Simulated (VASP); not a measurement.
Ba2C: single point with PBE

Crystal: Ba2C.

```
C Ba
1.0
     0.00000    3.50665    3.50665
     3.50665    0.00000    3.50665
     3.50665    3.50665    0.00000
C Ba
1 2
Cartesian
  0.0000 0.0000 0.0000
  1.7533 1.7533 1.7533
  5.2600 5.2600 5.2600
```

```
Program             : VASP 6.6.1
Task                : single point
Functional          : PBE
Potentials or basis : VASP PAW PBE potentials, release 64 (C, Ba_sv)
Cutoff              : 520 eV
k mesh              : 6 × 6 × 6
Occupations         : fermi-dirac, width 0.02 eV
Spin                : non-collinear spin, zero start, spin-orbit coupling
Starting moments    : [[0.0, 0.0, 0.0], [0.0, 0.0, 0.0], [0.0, 0.0, 0.0]] μB
```

```yaml
Pressure: 1.5 GPa
Net_moment: 0.00 μB per cell
Valence_electrons_inside_the_program's_atomic_spheres: C 2.15; Ba 8.07
```

Moments on the atoms (μB; x, y, z):
```
C   0.00 0.00 0.00
Ba  0.00 0.00 0.00
Ba  0.00 0.00 0.00
```

It took 3.2 min on 1 thread of Intel Xeon 8481C, on a shared host, peak memory 0.52 GiB.

Caveat: the structure was generated, so it needn't be the stable form of Ba2C.
